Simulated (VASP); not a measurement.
The system is SnS.

```
CELL_PARAMETERS angstrom
11.20000 0.00000 0.00000
0.00000 3.98700 0.00000
0.00000 0.00000 4.33400
ATOMIC_POSITIONS crystal
Sn 0.88060 0.75000 0.88020
Sn 0.61940 0.25000 0.38020
Sn 0.38060 0.75000 0.61980
Sn 0.11940 0.25000 0.11980
S 0.14920 0.75000 0.52070
S 0.35080 0.25000 0.02070
S 0.64920 0.75000 0.97930
S 0.85080 0.25000 0.47930
```

Base run:

```yaml
Program: VASP 6.6.1
Functional: PBEsol
Potentials_or_basis: VASP PAW PBE potentials, release 64 (Sn_d, S)
Cutoff: 500 eV
k_mesh: 3 × 7 × 6
Occupations: fermi-dirac, width 0.05 eV
Spin: no spin polarisation
```

Its results: band gap on the k mesh 0.89 eV (least direct gap 0.94 eV); pressure -0.8 GPa; largest force 0.073 eV/Å.

**Question.** After a change of settings the same cell gave: band gap on the k mesh 1.10 eV (least direct gap 1.22 eV); pressure 12.7 GPa; largest force 0.447 eV/Å. Which change was it?
A. functional from PBEsol to PBE exchange alone
B. functional from PBEsol to BLYP
C. functional from PBEsol to RPBE; dispersion from none to D3(BJ)

**Answer.** A.

Caveats: spin-orbit coupling is left out, which moves the levels of the heavy elements; the PAW data sets were made with another functional, which shifts forces and pressure a little (at least some runs); the cell stands under pressure (at least some runs).

Run times: 4 timed runs behind this (inputs of 8 atoms) took 5.5 to 7 min of wall time each, on one MPI rank of virtual AMD Turin. Of these: RPBE+D3(BJ) single point, 5.5 min; BLYP single point, 6.8 min; PBEsol single point, 7 min. Launch command: `mpirun -np 1 vasp_std > vasp.out`. The times give a sense of scale, and aren't a controlled comparison. The hosts were shared with other jobs, which can slow a run.
